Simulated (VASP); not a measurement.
TiC:

```
CELL_PARAMETERS angstrom
0.00000 2.15930 2.15930
2.15930 0.00000 2.15930
2.15930 2.15930 0.00000
ATOMIC_POSITIONS crystal
Ti 0.00000 0.00000 0.00000
C 0.50000 0.50000 0.50000
```

| Property | Result |
| --- | --- |
| Program | VASP 6.6.1 |
| Task | relaxation of cell and atoms |
| Functional | PBEsol |
| Potentials or basis | VASP PAW PBE potentials, release 64 (Ti_sv, C) |
| Cutoff | 600 eV |
| k mesh | 12 × 12 × 12 |
| Occupations | fermi-dirac, width 0.15 eV |
| Spin | no spin polarisation |

At the start: pressure -4.3 GPa; volume 10.07 Å³/atom.

How do energy, volume and symmetry change on relaxing?

Over 3 steps the energy falls by 2.3 meV/atom and the volume is 9.90 Å³/atom (-1.7 %); space group Fm-3m (No. 225, to 0.1 Å) before and after.

The path:
| step | energy change (eV) | largest force (eV/Å) | pressure (GPa) | volume (Å³) |
| --- | --- | --- | --- | --- |
| 1 | 0.0000 | 0.0000 | -4.31 | 20.14 |
| 2 | 0.0040 | 0.0000 | 6.28 | 19.36 |
| 3 | -0.0046 | 0.0000 | -0.02 | 19.80 |

Final structure:
```yaml
crystal:
  lattice:
    - [0.00000, 2.14730, 2.14730]
    - [2.14730, 0.00000, 2.14730]
    - [2.14730, 2.14730, 0.00000]
  atoms:
    - { symbol: Ti, position: [0.00000, 0.00000, 0.00000] }
    - { symbol: C, position: [0.50000, 0.50000, 0.50000] }
```

Caveat: the PAW data sets were made with another functional, which shifts forces and pressure a little.

The PBEsol cell relaxation behind this (2 atoms in its input) needed 40 s of wall time on one MPI rank of Intel Xeon 8481C. Launch command: `mpirun -np 1 vasp_std > vasp.out`. The host was shared with other jobs.
